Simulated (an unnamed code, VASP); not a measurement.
# One calculation of Rh, two programs

File POSCAR:

```
Rh
1.0
    2.7036431850      0.0000000000      0.0000000000
   -1.3518215925      2.3414236809      0.0000000000
    0.0000000000      0.0000000000      4.6965065961
Rh
2
Direct
    0.6666666667      0.3333333333      0.7500000000
    0.3333333333      0.6666666667      0.2500000000
```

Contents of INCAR.step1:

```
ALGO = Normal
EDIFF = 1E-4
ENCUT = 520
GGA = PE
ISMEAR = 0
LASPH = T
LCHARG = F
LREAL = F
LWAVE = T
NBANDS = 22
NELM = 100
PREC = Accurate
SIGMA = 0.15
```

File INCAR.step2:

```
ALGO = Normal
EDIFF = 1E-6
ENCUT = 520
ISIF = 2
ISMEAR = 0
ISTART = 1
LASPH = T
LCHARG = F
LMIXTAU = T
LREAL = F
LWAVE = F
METAGGA = R2SCAN
NBANDS = 22
NELM = 100
PREC = Accurate
SIGMA = 0.15
```

KPOINTS

```
k-points
0
Gamma
  24 24 14
```

Input for the unnamed code:

```yaml
crystal:
  lattice:
    - [2.703643185, 0.0, 0.0]
    - [-1.3518215925, 2.3414236809, 0.0]
    - [0.0, 0.0, 4.6965065961]
  atoms:
    - { symbol: Rh, position: [0.6666666667, 0.3333333333, 0.75] }
    - { symbol: Rh, position: [0.3333333333, 0.6666666667, 0.25] }
basis:
  ecutwfc: 500
kpoints:
  mp_grid: { grid: [24, 24, 14] }
hamiltonian:
  xc: r2scan
scf:
  occupations: { method: gaussian, width: 0.15 }
output:
  forces: true
  stress: true
  eigenvalues: true
```

Change from the starting cell: strain +0.000 along x and y, +0.080 along z, atoms carried along.

Alike in both runs: task single point; functional r2SCAN; k mesh 24 × 24 × 14; occupations gaussian, width 0.15 eV; no spin polarisation.

```csv
,VASP,unnamed code
version,VASP 6.6.1,unnamed code
potentials or method,"VASP PAW PBE potentials, release 64 (Rh_pv)","scalar-relativistic, plane waves, PAW"
plane-wave cutoff (eV),520,500
valence electrons in the cell,30,34
```

```csv
,VASP,unnamed code,unnamed code less VASP
gap on the k mesh at the Fermi level (eV),none,none,-
pressure (GPa),-15.5,-16.4,-0.83
"traceless stress, the component that is largest in VASP (GPa)",-9.60,-9.40,+0.205
```

VASP's potentials were made for PBE, not for r2SCAN. A gap of «none» marks a metal or a gap that the smearing closes. With one functional, cell and mesh, what is left measures potentials, basis and numerics. VASP's potentials hold 30 valence electrons a cell and the unnamed code's 34, so a difference there can come from the potentials and not from the codes.

Run times:

|  | unnamed code | VASP |
| --- | --- | --- |
| wall time | 7.6 s | not given |
| run on | 2 threads | 1 core |
| processor | Intel Xeon 6975P-C (Granite Rapids) | Intel Xeon 6975P-C (Granite Rapids) |
| launch command | `dft run input.yaml --threads 2 --pin off --max-ram 5120MiB --backend cpu --events-out ev --progress --plain --runs-dir out` | `mpirun -np 1 vasp_std > vasp.out` |

Each run was timed once on a host shared with other jobs, which can slow it. A time includes anything else that the run computed. The unnamed code was a development build. These times show the scale of the cost.
